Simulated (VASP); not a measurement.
# Li (R-3m) in VASP: notebook, part 2 of 2

VASP 6.6.1.

### Step 4. Single point, PBE (21.28 Å³/atom)

This run uses another cell than the first one, of 21.28 Å³/atom.

The input, INCAR:

```
SYSTEM = Li
PREC     = Accurate       ! precision mode
ENCUT    = 520            ! plane-wave cutoff, eV
EDIFF    = 1E-6           ! SCF threshold, eV
ISMEAR   = -1             ! smearing method
SIGMA    = 0.05           ! smearing width, eV
LREAL    = .FALSE.        ! projectors in reciprocal space
LASPH    = .TRUE.         ! aspherical terms in the spheres
NELM     = 60             ! most SCF steps
ALGO     = Normal         ! electronic algorithm
ISIF     = 2              ! what is computed and relaxed
LWAVE    = .FALSE.        ! write WAVECAR
LCHARG   = .FALSE.        ! write CHGCAR
GGA      = PE             ! functional
NBANDS   = 12             ! bands
```

The input, KPOINTS:

```
regular mesh
0
G
  12 12 12
  0 0 0
```

The input, POSCAR:

```
Li
1.0
    1.5556501629      0.8981550403      7.6135104842
   -1.5556501629      0.8981550403      7.6135104842
    0.0000000000     -1.7963100807      7.6135104842
Li
3
Direct
    0.0000000000      0.0000000000      0.0000000000
    0.2220000000      0.2220000000      0.2220000000
    0.7780000000      0.7780000000      0.7780000000
```

Potentials or basis: VASP PAW PBE potentials, release 64 (Li_sv).

Run with:

```console
$ cat potpaw_PBE.64/Li_sv/POTCAR > POTCAR
$ mpirun -np 1 vasp_std > vasp.out
```

OUTCAR:

```text
SYSTEM = Li
   PREC = Accurate
   ENCUT = 520
   EDIFF = 1E-6
   ISMEAR = -1
   LREAL = .FALSE.
   LASPH = .TRUE.
   NELM = 60
   ISIF = 2
   GGA = PE

 ion  position               nearest neighbor table
   1  0.000  0.000  0.000-
   2  0.222  0.222  0.222-
   3  0.778  0.778  0.778-

  LATTYP: Found a trigonal (rhomboedric) cell.
 ALAT       =     7.8225489323
 COS(alpha) =     0.9209034946

  Lattice vectors:

 A1 = (   1.5556501629,   0.8981550403,   7.6135104842)
 A2 = (  -1.5556501629,   0.8981550403,   7.6135104842)
 A3 = (   0.0000000000,  -1.7963100807,   7.6135104842)

Analysis of symmetry for initial positions (statically):
=====================================================================
 Subroutine PRICEL returns:
 Original cell was already a primitive cell.

 Routine SETGRP: Setting up the symmetry group for a
 trigonal (rhombohedral) supercell.

 Subroutine GETGRP returns: Found 12 space group operations
 (whereof 12 operations were pure point group operations)
 out of a pool of 12 trial point group operations.

The static configuration has the point symmetry D_3d.

Analysis of symmetry for dynamics (positions and initial velocities):
=====================================================================
 Subroutine PRICEL returns:
 Original cell was already a primitive cell.

 Routine SETGRP: Setting up the symmetry group for a
 trigonal (rhombohedral) supercell.

 Subroutine GETGRP returns: Found 12 space group operations
 (whereof 12 operations were pure point group operations)
 out of a pool of 12 trial point group operations.

The dynamic configuration has the point symmetry D_3d.

 Subroutine INISYM returns: Found 12 space group operations
 (whereof 12 operations are pure point group operations),
 and found     1 'primitive' translations

----------------------------------------------------------------------------------------

                                     Primitive cell

  volume of cell :      63.8263

  direct lattice vectors                    reciprocal lattice vectors
     1.555650163  0.898155040  7.613510484     0.321409024  0.185565586  0.043781818
    -1.555650163  0.898155040  7.613510484    -0.321409024  0.185565586  0.043781818
     0.000000000 -1.796310081  7.613510484     0.000000000 -0.371131173  0.043781818

  length of vectors
     7.822548932  7.822548932  7.822548932     0.373704689  0.373704689  0.373704689

  position of ions in fractional coordinates (direct lattice)
     0.000000000  0.000000000  0.000000000
     0.222000000  0.222000000  0.222000000
     0.778000000  0.778000000  0.778000000

  ion indices of the primitive-cell ions
   primitive index   ion index
                 1           1
                 2           2
                 3           3

----------------------------------------------------------------------------------------

 KPOINTS: regular mesh

Automatic generation of k-mesh.
 Grid dimensions read from file:
 generate k-points for:   12   12   12

 Generating k-lattice:

[... 23 lines left out ...]
  0.416667 -0.000000 -0.000000      6.000000
[... 16 lines left out ...]
  0.500000  0.166667  0.000000     12.000000
 -0.416667  0.166667  0.000000     12.000000
 [... further k-points ...]
   k-points           NKPTS =    189   k-points in BZ     NKDIM =    189   number of bands    NBANDS=     12
   number of dos      NEDOS =    301   number of ions     NIONS =      3
   total plane-waves  NPLWV = 216000
   dimension x,y,z NGX =    60 NGY =   60 NGZ =   60
   dimension x,y,z NGXF=   120 NGYF=  120 NGZF=  120
   ions per type =               3
   NGX,Y,Z   is equivalent  to a cutoff of  12.75, 12.75, 12.75 a.u.
   NGXF,Y,Z  is equivalent  to a cutoff of  25.50, 25.50, 25.50 a.u.
 SYSTEM =  Li
   PREC   = accura    normal or accurate (medium, high low for compatibility)
   ISTART =      0    job   : 0-new  1-cont  2-samecut
   ICHARG =      2    charge: 1-file 2-atom 10-const
   ISPIN  =      1    spin polarized calculation?
   LNONCOLLINEAR =      F non collinear calculations
   LSORBIT =      F    spin-orbit coupling
   LASPH  =      T    aspherical Exc in radial PAW
   ENCUT  =  520.0 eV  38.22 Ry    6.18 a.u.  14.54 14.54 14.54*2*pi/ulx,y,z
   NELM   =     60;   NELMIN=  2; NELMDL= -5     # of ELM steps
   EDIFF  = 0.1E-05   stopping-criterion for ELM
   LREAL  =      F    real-space projection
   EDIFFG = 0.1E-04   stopping-criterion for IOM
   NSW    =      0    number of steps for IOM
   IBRION =     -1    ionic relax: 0-MD 1-quasi-New 2-CG
   NFREE  =      0    steps in history (QN), initial steepest desc. (CG)
   ISIF   =      2    stress and relaxation
   ISYM   =      2    0-nonsym 1-usesym 2-fastsym
   POTIM  = 0.5000    time-step for ionic-motion
   TEBEG  =    0.0;   TEEND  =   0.0 temperature during run
   PSTRESS=    0.0 pullay stress
   NELECT =       9.0000    total number of electrons
   NUPDOWN=      -1.0000    fix difference up-down
   EMIN   =  10.00;   EMAX   =-10.00  energy-range for DOS
   EFERMI =   0.00;   METHOD = LEGACY
   ISMEAR =    -1;   SIGMA  =   0.05  broadening in eV -4-tet -1-fermi 0-gaus
   EFERMI_NEDOS =   21; number of points for ismear=-14 and -15
   IALGO  =     38    algorithm
   IMIX   =      4    mixing-type and parameters
     AMIX     =   0.40;   BMIX     =  1.00
     AMIX_MAG =   1.60;   BMIX_MAG =  1.00
  volume/ion in A,a.u.               =      21.28       143.57
  Fermi-wavevector in a.u.,A,eV,Ry     =   0.852097  1.610230  9.878779  0.726070
  Thomas-Fermi vector in A             =   1.968333
   LORBIT       =      0    0 simple, 1 ext, 2 COOP (PROOUT), +10 PAW based schemes
   GGA     = PE    functional components
   LHFCALC =     F    Hartree Fock is set to
   AEXX    =    0.0000 exact exchange contribution
   IVDW    =     0    specifies the selected vdW correction
   LEPSILON=     F    determine dielectric tensor
   LRPA    =     F    only Hartree local field effects (RPA)
 non-spin polarized calculation
  energy-cutoff  :      520.00
  volume of cell :       63.83
 maximum number of plane-waves:      1736
 NGX is ok and might be reduce to    60

 number of electron       9.0000010 magnetization

 Free energy of the ion-electron system (eV)
  ---------------------------------------------------
  ext. energy  EPLUGINS =         0.00000000
  ---------------------------------------------------
  free energy    TOTEN  =        -5.72216483 eV

  energy without entropy =       -5.71085146  energy(sigma->0) =       -5.71650815

 E-fermi :   0.4720     XC(G=0):  -6.9275

 val. band max:        0.4546802885   @ k =  -0.1667   0.1667   0.1667
 cond. band min:       0.4806470591   @ k =  -0.3333   0.1667   0.1667
 fundamental gap:      0.0259667707
 Fermi energy:         0.4719793583

 k-point     1 :       0.0000    0.0000    0.0000
  band No.  band energies     occupation
      1     -46.1208      2.00000
      2     -46.1091      2.00000
      3     -46.1044      2.00000
      4      -3.0042      2.00000
      5      -1.0766      2.00000
      6      -1.0758      2.00000
      7       5.9756      0.00000
      8       6.0016      0.00000
      9      12.8670      0.00000
     10      12.8670      0.00000
     11      13.0012      0.00000
     12      13.0012      0.00000
[... 331 lines left out ...]
 k-point    24 :      -0.4167    0.1667    0.0000
  band No.  band energies     occupation
      1     -46.1077      2.00000
      2     -46.0987      2.00000
      3     -46.0970      2.00000
      4       0.8594      0.00086
      5       1.6220      0.00000
      6       1.9171      0.00000
      7       4.0238      0.00000
      8       4.2559      0.00000
      9       4.8600      0.00000
     10       6.6798      0.00000
     11       7.2051      0.00000
     12       8.8278      0.00000

 [... further k-points ...]

------------------------ aborting loop because EDIFF is reached ----------------------------------------

  FORCE on cell =-STRESS in cart. coord.  units (eV):
  Direction    XX          YY          ZZ          XY          YZ          ZX
  --------------------------------------------------------------------------------------
  -------------------------------------------------------------------------------------
  Total       -0.2424574     -0.2424574     -0.3568650      0.0000000      0.0000000     -0.0000000
  in kB       -6.0862057     -6.0862057     -8.9580825      0.0000000      0.0000000     -0.0000000
  external PRESSURE =      -7.0434980 kB  Pullay stress =       0.0000000 kB

 VOLUME and BASIS-vectors are now :
 -----------------------------------------------------------------------------
  energy-cutoff  :      520.00
  volume of cell :       63.83
      direct lattice vectors                 reciprocal lattice vectors
     1.555650163  0.898155040  7.613510484     0.321409024  0.185565586  0.043781818
    -1.555650163  0.898155040  7.613510484    -0.321409024  0.185565586  0.043781818
     0.000000000 -1.796310081  7.613510484     0.000000000 -0.371131173  0.043781818

 POSITION                                       TOTAL-FORCE (eV/Angst)
 -----------------------------------------------------------------------------------
      0.00000      0.00000      0.00000         0.000000      0.000000      0.000000
      0.00000     -0.00000      5.07060         0.000000     -0.000000      0.008953
      0.00000     -0.00000     17.76993         0.000000      0.000000     -0.008953
 -----------------------------------------------------------------------------------
    total drift:                               -0.000000     -0.000000      0.000000

  FREE ENERGIE OF THE ION-ELECTRON SYSTEM (eV)
  ---------------------------------------------------
  free  energy   TOTEN  =        -5.7221648328 eV

  energy  without entropy=       -5.7108514614  energy(sigma->0) =       -5.71650815
```

It took 16 min on 1 thread of Intel Xeon 8259CL, shared host; peak memory 0.5 GiB.

What came out:

```
Free energy            : -5.7222 eV
Largest force          : 0.009 eV/Å
Band gap on the k mesh : zero (an odd number of electrons rules out a gap without spin polarisation)
```

Forces in eV/Å, atoms in the order of the input:
```
Li   0.000  0.000  0.000
Li   0.000  0.000  0.009
Li   0.000  0.000 -0.009
```

Levels at points of the mesh, in eV from the Fermi level:
```tsv
k point	band 1	band 2	band 3	band 4	band 5	band 6	band 7	band 8	band 9	band 10
(0.00, 0.00, 0.00)	-46.59	-46.58	-46.58	-3.48	-1.55	-1.55	5.50	5.53	12.40	12.40
(0.50, 0.00, 0.00)	-46.58	-46.57	-46.57	-0.03	0.81	1.04	3.61	3.74	4.35	8.18
(0.50, 0.50, 0.00)	-46.58	-46.57	-46.57	0.25	0.35	1.14	3.10	4.30	5.37	6.57
(0.50, 0.50, 0.50)	-46.59	-46.58	-46.57	-2.99	-2.99	0.03	2.80	10.19	10.23	12.09
```

Caveat: the cutoff is under 1.25 times the usual one of these potentials, so pressure, stress and relaxed cells hold a basis-set (Pulay) error.

### Step 5. Overview

| cell | gap on the mesh (eV) | largest force (eV/Å) |
| --- | --- | --- |
| a = 7.637 Å, angles 22.9°, 3 atoms | none | 0.01 |
| a = 7.744 Å, angles 22.9°, 3 atoms | none | 0.01 |
| a = 7.823 Å, angles 22.9°, 3 atoms | none | 0.01 |

Alike in all rows: task single point; level PBE; potentials or basis VASP PAW PBE potentials, release 64 (Li_sv); no spin polarisation; k mesh 12 × 12 × 12; cutoff (eV) 520; smearing fermi-dirac 0.05 eV.

Caveats: the cutoff is under 1.25 times the usual one of these potentials, so pressure, stress and relaxed cells hold a basis-set (Pulay) error.

Total energies depend on the potentials used, so only differences within one code and one set of settings carry meaning.

The gap in the log of VASP goes by the Fermi energy; the results here count the filled bands.